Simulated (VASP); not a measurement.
# HBr (I4/mmm) in VASP: further runs

The runs below take HBr through relaxation of cell and atoms, with LDA.

All numbers are computed with VASP 6.6.1; they aren't measurements. Logs are shortened: lines on timing, memory, paths and dates and some standing lists are left out, and cuts for length are marked.

**1. The cell of the first run**

Symmetry: I4/mmm, No. 139, tetragonal system. The conventional cell has a = 4.100 Å, b = 4.100 Å, c = 3.326 Å, α = 90.00°, β = 90.00°, γ = 90.00°. H (site symmetry 4/mmm) has 2 Br at 1.66 Å within 2.2 Å. Br (site symmetry 4/mmm) has 2 H at 1.66 Å within 2.2 Å.

**2. Relaxation of cell and atoms, LDA, target pressure 25 GPa, at which the enthalpy is minimised**

INCAR reads:

```
SYSTEM = HBr
ALGO     = Normal         ! electronic algorithm
EDIFF    = 1E-6           ! SCF threshold, eV
EDIFFG   = -0.001         ! ionic threshold
ENCUT    = 600            ! plane-wave cutoff, eV
GGA      = CA             ! functional
IBRION   = 2              ! ionic algorithm
ISIF     = 3              ! what is computed and relaxed
ISMEAR   = -1             ! smearing method
LASPH    = .TRUE.         ! aspherical terms in the spheres
LCHARG   = .FALSE.        ! write CHGCAR
LREAL    = .FALSE.        ! projectors in reciprocal space
LWAVE    = .FALSE.        ! write WAVECAR
NELM     = 80             ! most SCF steps
NSW      = 80             ! ionic steps
PREC     = Accurate       ! precision mode
PSTRESS  = 250.0        
SIGMA    = 0.15           ! smearing width, eV
```

KPOINTS reads:

```
k-points
0
G
  16 16 16
  0 0 0
```

POSCAR reads:

```
HBr
1.0
    0.0000000000      2.8992219546      2.8992219546
    1.6632089327      0.0000000000      2.8992219546
    1.6632089327      2.8992219546      0.0000000000
H Br
1 1
Direct
    0.0000000000      0.0000000000      0.0000000000
    0.5000000000      0.5000000000      0.5000000000
```

Potentials or basis: VASP PAW LDA potentials, release 64 (H, Br).

Run with:

```console
> cat potpaw_LDA.64/H/POTCAR potpaw_LDA.64/Br/POTCAR > POTCAR
> mpirun -np 1 vasp_std > vasp.out
```

OUTCAR:

```text
SYSTEM = HBr
   EDIFF = 1E-6
   EDIFFG = -0.001
   ENCUT = 600
   GGA = CA
   IBRION = 2
   ISIF = 3
   ISMEAR = -1
   LASPH = .TRUE.
   LREAL = .FALSE.
   NELM = 80
   NSW = 80
   PREC = Accurate
   PSTRESS = 250.0

 ion  position               nearest neighbor table
   1  0.000  0.000  0.000-   2 1.66   2 1.66
   2  0.500  0.500  0.500-   1 1.66   1 1.66

  LATTYP: Found a body centered tetragonal cell.
 ALAT       =     4.1001190085
 C/A-ratio  =     0.8112978815

  Lattice vectors:

 A1 = (   1.6632089327,   0.0000000000,   2.8992219546)
 A2 = (   1.6632089327,   0.0000000000,  -2.8992219546)
 A3 = (  -1.6632089327,   2.8992219546,   0.0000000000)

Analysis of symmetry for initial positions (statically):
=====================================================================
 Subroutine PRICEL returns:
 Original cell was already a primitive cell.

 Routine SETGRP: Setting up the symmetry group for a
 body centered tetragonal supercell.

 Subroutine GETGRP returns: Found 16 space group operations
 (whereof 16 operations were pure point group operations)
 out of a pool of 16 trial point group operations.

The static configuration has the point symmetry D_4h.

Analysis of symmetry for dynamics (positions and initial velocities):
=====================================================================
 Subroutine PRICEL returns:
 Original cell was already a primitive cell.

 Routine SETGRP: Setting up the symmetry group for a
 body centered tetragonal supercell.

 Subroutine GETGRP returns: Found 16 space group operations
 (whereof 16 operations were pure point group operations)
 out of a pool of 16 trial point group operations.

The dynamic configuration has the point symmetry D_4h.

 Subroutine INISYM returns: Found 16 space group operations
 (whereof 16 operations are pure point group operations),
 and found     1 'primitive' translations

----------------------------------------------------------------------------------------

                                     Primitive cell

  volume of cell :      27.9602

  direct lattice vectors                    reciprocal lattice vectors
     0.000000000  2.899221955  2.899221955    -0.300623686  0.172460063  0.172460063
     1.663208933  0.000000000  2.899221955     0.300623686 -0.172460063  0.172460063
     1.663208933  2.899221955  0.000000000     0.300623686  0.172460063 -0.172460063

  length of vectors
     4.100119009  3.342417074  3.342417074     0.387116968  0.387116968  0.387116968

  position of ions in fractional coordinates (direct lattice)
     0.000000000  0.000000000  0.000000000
     0.500000000  0.500000000  0.500000000

  ion indices of the primitive-cell ions
   primitive index   ion index
                 1           1
                 2           2

----------------------------------------------------------------------------------------

 KPOINTS: k-points

Automatic generation of k-mesh.
 Grid dimensions read from file:
 generate k-points for:   16   16   16

 Generating k-lattice:

  Cartesian coordinates                     Fractional coordinates (reciprocal lattice)
    -0.018788980  0.010778754  0.010778754     0.062500000  0.000000000  0.000000000
     0.018788980 -0.010778754  0.010778754     0.000000000  0.062500000 -0.000000000
     0.018788980  0.010778754 -0.010778754     0.000000000 -0.000000000  0.062500000

  Length of vectors
     0.024194811  0.024194811  0.024194811

  Shift w.r.t. Gamma in fractional coordinates (k-lattice)
     0.000000000  0.000000000  0.000000000

 Subroutine IBZKPT returns following result:
 ===========================================

 Found    349 irreducible k-points:

 Following reciprocal coordinates:
            Coordinates               Weight
  0.000000  0.000000  0.000000      1.000000
  0.062500  0.000000  0.000000      8.000000
  0.125000  0.000000  0.000000      8.000000
  0.187500  0.000000  0.000000      8.000000
  0.250000  0.000000  0.000000      8.000000
  0.312500  0.000000  0.000000      8.000000
[... 16 lines left out ...]
 -0.125000  0.062500 -0.000000     16.000000
 -0.062500  0.062500  0.000000      8.000000
 [... further k-points ...]
   k-points           NKPTS =    349   k-points in BZ     NKDIM =    349   number of bands    NBANDS=      8
   number of dos      NEDOS =    301   number of ions     NIONS =      2
   total plane-waves  NPLWV =  28224
   dimension x,y,z NGX =    36 NGY =   28 NGZ =   28
   dimension x,y,z NGXF=    72 NGYF=   56 NGZF=   56
   ions per type =               1   1
   NGX,Y,Z   is equivalent  to a cutoff of  14.60, 13.93, 13.93 a.u.
   NGXF,Y,Z  is equivalent  to a cutoff of  29.19, 27.85, 27.85 a.u.
 SYSTEM =  HBr
   PREC   = accura    normal or accurate (medium, high low for compatibility)
   ISTART =      0    job   : 0-new  1-cont  2-samecut
   ICHARG =      2    charge: 1-file 2-atom 10-const
   ISPIN  =      1    spin polarized calculation?
   LNONCOLLINEAR =      F non collinear calculations
   LSORBIT =      F    spin-orbit coupling
   LASPH  =      T    aspherical Exc in radial PAW
   ENCUT  =  600.0 eV  44.10 Ry    6.64 a.u.   8.19  6.68  6.68*2*pi/ulx,y,z
   NELM   =     80;   NELMIN=  2; NELMDL= -5     # of ELM steps
   EDIFF  = 0.1E-05   stopping-criterion for ELM
   LREAL  =      F    real-space projection
   EDIFFG = -.1E-02   stopping-criterion for IOM
   NSW    =     80    number of steps for IOM
   IBRION =      2    ionic relax: 0-MD 1-quasi-New 2-CG
   NFREE  =      1    steps in history (QN), initial steepest desc. (CG)
   ISIF   =      3    stress and relaxation
   ISYM   =      2    0-nonsym 1-usesym 2-fastsym
   POTIM  = 0.5000    time-step for ionic-motion
   TEBEG  =    0.0;   TEEND  =   0.0 temperature during run
   PSTRESS=  250.0 pullay stress
   NELECT =       8.0000    total number of electrons
   NUPDOWN=      -1.0000    fix difference up-down
   EMIN   =  10.00;   EMAX   =-10.00  energy-range for DOS
   EFERMI =   0.00;   METHOD = LEGACY
   ISMEAR =    -1;   SIGMA  =   0.15  broadening in eV -4-tet -1-fermi 0-gaus
   EFERMI_NEDOS =   21; number of points for ismear=-14 and -15
   IALGO  =     38    algorithm
   IMIX   =      4    mixing-type and parameters
     AMIX     =   0.40;   BMIX     =  1.00
     AMIX_MAG =   1.60;   BMIX_MAG =  1.00
  volume/ion in A,a.u.               =      13.98        94.34
  Fermi-wavevector in a.u.,A,eV,Ry     =   1.078760  2.038561 15.833420  1.163724
  Thomas-Fermi vector in A             =   2.214707
   LORBIT       =      0    0 simple, 1 ext, 2 COOP (PROOUT), +10 PAW based schemes
   GGA     = CA    functional components
   LHFCALC =     F    Hartree Fock is set to
   AEXX    =    0.0000 exact exchange contribution
   IVDW    =     0    specifies the selected vdW correction
   LEPSILON=     F    determine dielectric tensor
   LRPA    =     F    only Hartree local field effects (RPA)
 conjugate gradient relaxation of ions
 non-spin polarized calculation
  energy-cutoff  :      600.00
  volume of cell :       27.96
 maximum number of plane-waves:       979
 NGX is ok and might be reduce to    36

--------------------------------------- Ionic step        1  -------------------------------------------

 number of electron       8.0000000 magnetization

 Free energy of the ion-electron system (eV)
  ---------------------------------------------------
  ext. energy  EPLUGINS =         0.00000000
  ---------------------------------------------------
  free energy    TOTEN  =        -5.32478233 eV

  energy without entropy =       -5.29646969  energy(sigma->0) =       -5.31062601

 E-fermi :   2.6106     XC(G=0):  -9.8504

 val. band max:        2.5854698325   @ k =  -0.4375   0.3125   0.2500
 cond. band min:       2.6183354243   @ k =   0.4375   0.3750  -0.0000
 fundamental gap:      0.0328655918
 Fermi energy:         2.6105952646

 k-point     1 :       0.0000    0.0000    0.0000
  band No.  band energies     occupation
      1     -14.2163      2.00000
      2       1.4435      1.99916
      3       2.3802      1.64570
      4       2.3802      1.64570
      5       3.8171      0.00064
      6       9.1906      0.00000
      7      12.2742      0.00000
      8      15.3845      0.00000
[... 243 lines left out ...]
 k-point    24 :      -0.0625    0.0625    0.0000
  band No.  band energies     occupation
      1     -14.0168      2.00000
      2      -0.5750      2.00000
      3       2.0698      1.94708
      4       2.3293      1.73419
      5       6.0988      0.00000
      6       9.5990      0.00000
      7      12.3655      0.00000
      8      13.5460      0.00000

 [... further k-points ...]

------------------------ aborting loop because EDIFF is reached ----------------------------------------

  FORCE on cell =-STRESS in cart. coord.  units (eV):
  Direction    XX          YY          ZZ          XY          YZ          ZX
  --------------------------------------------------------------------------------------
  -------------------------------------------------------------------------------------
  Total        1.4387639      1.3999983      1.3999983      0.0000000      0.0000000     -0.0000000
  in kB       82.4442506     80.2228981     80.2228981      0.0000000      0.0000000     -0.0000000
  external PRESSURE =    -169.0366510 kB  Pullay stress =     250.0000000 kB
[... 97 lines left out ...]
  energy  without entropy=       -4.8946914626  energy(sigma->0) =       -4.90772991

  enthalpy is  TOTEN    =        -1.2078556835 eV   P V=        3.7129126836

[... ionic steps 4 to 13 ...]

--------------------------------------- Ionic step       14  -------------------------------------------

 number of electron       8.0000000 magnetization

------------------------ aborting loop because EDIFF is reached ----------------------------------------
[... 71 lines left out ...]
--------------------------------------- Ionic step       16  -------------------------------------------

 number of electron       8.0000000 magnetization

 Free energy of the ion-electron system (eV)
  ---------------------------------------------------
  ext. energy  EPLUGINS =         0.00000000
  ---------------------------------------------------
  free energy    TOTEN  =        -4.78824416 eV

  energy without entropy =       -4.75572291  energy(sigma->0) =       -4.77198354

 E-fermi :   5.3936     XC(G=0): -10.9840

 val. band max:        5.3634317287   @ k =   0.1875   0.1250   0.0625
 cond. band min:       5.4059374650   @ k =   0.3125   0.3750   0.0625
 fundamental gap:      0.0425057363
 Fermi energy:         5.3936346873

 k-point     1 :       0.0000    0.0000    0.0000
  band No.  band energies     occupation
      1     -13.0324      2.00000
      2       4.4762      1.99560
      3       5.7504      0.16966
      4       5.7504      0.16966
      5       7.0557      0.00003
      6      14.0351      0.00000
      7      15.9418      0.00000
      8      17.4065      0.00000
[... 243 lines left out ...]
 k-point    24 :      -0.0625    0.0625    0.0000
  band No.  band energies     occupation
      1     -12.7944      2.00000
      2       2.4425      2.00000
      3       5.2654      1.40310
      4       5.5558      0.50672
      5       9.2160      0.00000
      6      14.2525      0.00000
      7      15.6559      0.00000
      8      16.0687      0.00000

 [... further k-points ...]

------------------------ aborting loop because EDIFF is reached ----------------------------------------

  FORCE on cell =-STRESS in cart. coord.  units (eV):
  Direction    XX          YY          ZZ          XY          YZ          ZX
  --------------------------------------------------------------------------------------
  -------------------------------------------------------------------------------------
  Total        3.4513730      3.4515291      3.4515291      0.0000000      0.0000000      0.0000000
  in kB      249.9043671    249.9156653    249.9156653      0.0000000      0.0000000      0.0000000
  external PRESSURE =      -0.0881008 kB  Pullay stress =     250.0000000 kB
[... 21 lines left out ...]
  energy  without entropy=       -4.7557229089  energy(sigma->0) =       -4.77198354

  enthalpy is  TOTEN    =        -1.3355503502 eV   P V=        3.4526938140

 reached required accuracy - stopping structural energy minimisation
```

It took 10 min on 1 thread of Intel Xeon Platinum 8259CL at 2.50GHz (Skylake/Cascade Lake), shared host; peak memory 0.26 GiB.

What came out:

| Quantity | Value |
| --- | --- |
| Free energy | -4.7882 eV |
| Relaxed volume | 11.06 Å³/atom |
| Relaxed cell | a = 3.646 Å, b = 3.069 Å, c = 3.069 Å, α = 72.89°, β = 53.56°, γ = 53.56° |
| Space group after relaxing (to 0.1 Å) | I4/mmm (No. 139) |
| Energy change on relaxing (the run minimises the enthalpy) | +268.3 meV/atom |
| Ionic steps | 16 |
| Pressure after relaxing | 25.0 GPa |
| Band gap on the k mesh | zero (bands 4 and 5 overlap by 2.92 eV) |

The path:
```csv
step,energy change (eV),largest force (eV/Å),pressure (GPa),volume (Å³)
1,0.0000,0.0000,8.10,27.96
2,0.6588,0.0000,34.25,22.41
3,0.4040,0.0000,25.09,23.79
4,0.4940,0.0000,25.90,22.51
5,0.5771,0.0000,27.20,21.88
6,0.5852,0.0000,27.30,21.83
7,0.4913,0.0000,23.09,22.43
8,0.5320,0.0000,24.97,22.16
9,0.5341,0.0000,24.97,22.14
10,0.5369,0.0000,24.99,22.13
11,0.5366,0.0000,25.02,22.13
12,0.5354,0.0000,24.99,22.13
13,0.5361,0.0000,24.99,22.13
14,0.5363,0.0000,24.98,22.13
15,0.5364,0.0000,24.98,22.13
16,0.5365,0.0000,24.99,22.13
```

Final structure:
```yaml
crystal:
  lattice:
    - [0.00000, 2.57796, 2.57796]
    - [1.66474, 0.00000, 2.57796]
    - [1.66474, 2.57796, 0.00000]
  atoms:
    - { symbol: H, position: [0.00000, 0.00000, 0.00000] }
    - { symbol: Br, position: [0.50000, 0.50000, 0.50000] }
```

Caveat: the cell is relaxed towards a set pressure, so the run minimises the enthalpy, not the energy; the volume moved by over 15 % at a fixed basis, so the end points are rough. Zero-point motion and thermal expansion aren't in these numbers.

**3. Relaxation of cell and atoms, LDA, target pressure 8 GPa, at which the enthalpy is minimised**

This run uses another cell than the first one, of 14.37 Å³/atom.

INCAR reads:

```
SYSTEM = HBr
  PREC = Accurate
  ENCUT = 600
  EDIFF = 1E-6
  ISMEAR = -1
  SIGMA = 0.15
  LREAL = .False.
  LASPH = .True.
  NELM = 100
  ALGO = Normal
  ISIF = 3
  LWAVE = .False.
  LCHARG = .False.
  IBRION = 2
  NSW = 80
  EDIFFG = -0.001
  PSTRESS = 80.0
```

KPOINTS reads:

```
regular mesh
0
Gamma
  16 16 16
  0 0 0
```

POSCAR reads:

```
HBr
1.0
    0.0000000000      2.9535592279      2.9535590609
    1.6474303536      0.0000000000      2.9535590609
    1.6474303536      2.9535592279      0.0000000000
H Br
1 1
Direct
    0.0000000000      0.0000000000      0.0000000000
    0.5000000000      0.5000000000      0.5000000000
```

Potentials or basis: VASP PAW LDA potentials, release 64 (H, Br).

Run with:

```console
> cat potpaw_LDA.64/H/POTCAR potpaw_LDA.64/Br/POTCAR > POTCAR
> mpirun -np 1 vasp_std > vasp.out
```

Wall time 8.7 min (1 thread of Intel Xeon Platinum 8259CL at 2.50GHz (Skylake/Cascade Lake), shared host); peak memory 0.25 GiB.

It converged, with:

- Free energy: -5.3250 eV
- Relaxed volume: 13.98 Å³/atom
- Relaxed cell: a = 4.099 Å, b = 3.342 Å, c = 3.342 Å, α = 75.64°, β = 52.18°, γ = 52.18°
- Space group after relaxing (to 0.1 Å): I4/mmm (No. 139)
- Energy change on relaxing (the run minimises the enthalpy): +16.9 meV/atom
- Ionic steps: 17
- Pressure after relaxing: 8.0 GPa
- Band gap on the k mesh: zero (bands 4 and 5 overlap by 1.12 eV)

The path:
```tsv
step	energy change (eV)	largest force (eV/Å)	pressure (GPa)	volume (Å³)
1	0.0000	0.0000	7.86	28.74
2	0.0001	0.0000	7.21	28.69
3	0.0009	0.0000	6.94	28.67
4	0.0210	0.0000	7.65	28.23
5	0.0314	0.0000	8.01	28.01
6	0.0330	0.0000	8.05	27.98
7	0.0338	0.0000	8.08	27.97
8	0.0344	0.0000	8.00	27.95
9	0.0342	0.0000	8.03	27.96
10	0.0342	0.0000	8.03	27.96
11	0.0341	0.0000	8.04	27.96
12	0.0342	0.0000	8.01	27.96
13	0.0339	0.0000	8.01	27.96
14	0.0331	0.0000	7.97	27.98
15	0.0337	0.0000	7.99	27.97
16	0.0338	0.0000	7.99	27.96
17	0.0339	0.0000	8.00	27.96
```

Final structure:
```xyz
2
Lattice="0.0000 2.8982 2.8982 1.6646 0.0000 2.8982 1.6646 2.8982 0.0000" Properties=species:S:1:pos:R:3 pbc="T T T"
H     0.0000    0.0000    0.0000
Br    1.6646    2.8982    2.8982
```

Levels at points of the mesh, in eV from the Fermi level:
| k point | band 1 | band 2 | band 3 | band 4 | band 5 | band 6 | band 7 | band 8 |
| --- | --- | --- | --- | --- | --- | --- | --- | --- |
| (0.00, 0.00, 0.00) | -16.82 | -1.17 | -0.23 | -0.23 | 1.20 | 6.59 | 9.67 | 12.76 |
| (0.50, 0.00, 0.00) | -14.57 | -8.92 | -1.82 | -1.57 | 5.41 | 6.93 | 11.82 | 13.81 |
| (0.50, 0.50, 0.00) | -15.77 | -5.35 | -1.99 | 0.14 | 0.14 | 10.32 | 10.69 | 13.03 |
| (0.00, 0.50, 0.50) | -14.87 | -3.89 | -3.89 | -2.93 | -0.98 | 4.86 | 16.84 | 16.84 |

Caveat: the cell is relaxed towards a set pressure, so the run minimises the enthalpy, not the energy. Zero-point motion and thermal expansion aren't in these numbers.

The gap in the log of VASP goes by the Fermi energy; the results here count the filled bands.